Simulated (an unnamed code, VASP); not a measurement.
# One calculation of BaTiO3, two programs

INCAR

```
SYSTEM = BaTiO3
  ALGO = Normal
  EDIFF = 1E-6
  ENCUT = 1340
  GGA = PS
  GGA_COMPAT = .False.
  ISIF = 2
  ISMEAR = 0
  LASPH = .True.
  LCHARG = .False.
  LREAL = .False.
  LWAVE = .False.
  NBANDS = 28
  NELM = 120
  PREC = Accurate
  SIGMA = 0.02
```

Contents of KPOINTS:

```
k-points
0
Gamma
  6 6 6
  0 0 0
```

File POSCAR:

```
BaTiO3
1.0
    4.0652100000      0.0000000000      0.0000000000
    0.0000000000      2.8936380000      2.8451500000
    0.0000000000     -2.8936380000      2.8451500000
Ba Ti O
1 1 3
Direct
    0.0000000000      0.0000000000      0.0000000000
    0.5000000000      0.5124000000      0.5124000000
    0.0000000000      0.4874000000      0.4874000000
    0.5000000000      0.5052400000      0.9918400000
    0.5000000000      0.9918400000      0.5052400000
```

Input for the unnamed code:

```yaml
crystal:
  lattice:
    - [4.06521, 0.0, 0.0]
    - [0.0, 2.893638, 2.84515]
    - [0.0, -2.893638, 2.84515]
  atoms:
    - { symbol: Ba, position: [0.0, 0.0, 0.0] }
    - { symbol: Ti, position: [0.5, 0.5124, 0.5124] }
    - { symbol: O, position: [0.0, 0.4874, 0.4874] }
    - { symbol: O, position: [0.5, 0.50524, 0.99184] }
    - { symbol: O, position: [0.5, 0.99184, 0.50524] }
basis:
  ecutwfc: 420.0
kpoints:
  mp_grid:
    grid: [6, 6, 6]
hamiltonian:
  xc: pbesol
scf:
  occupations:
    method: gaussian
    width: 0.02
output:
  stress: true
```

Alike in both runs: task single point; functional PBEsol; k mesh 6 × 6 × 6; occupations gaussian, width 0.02 eV; no spin polarisation.

|  | VASP | unnamed code |
| --- | --- | --- |
| version | VASP 6.6.1 | unnamed code |
| potentials or method | VASP PAW PBE potentials, release 64 (Ba_sv, Ti_sv, O_h), cutoff 1340 eV | plane waves, PAW |
| valence electrons in the cell | 40 | 40 |

```csv
,VASP,unnamed code,unnamed code less VASP
pressure (GPa),-8.3,-9.7,-1.38
"traceless stress, the component that is largest in VASP (GPa)",2.39,2.31,-0.086
```

VASP's potentials were made for PBE, not for PBEsol.

Spin-orbit coupling is off throughout.
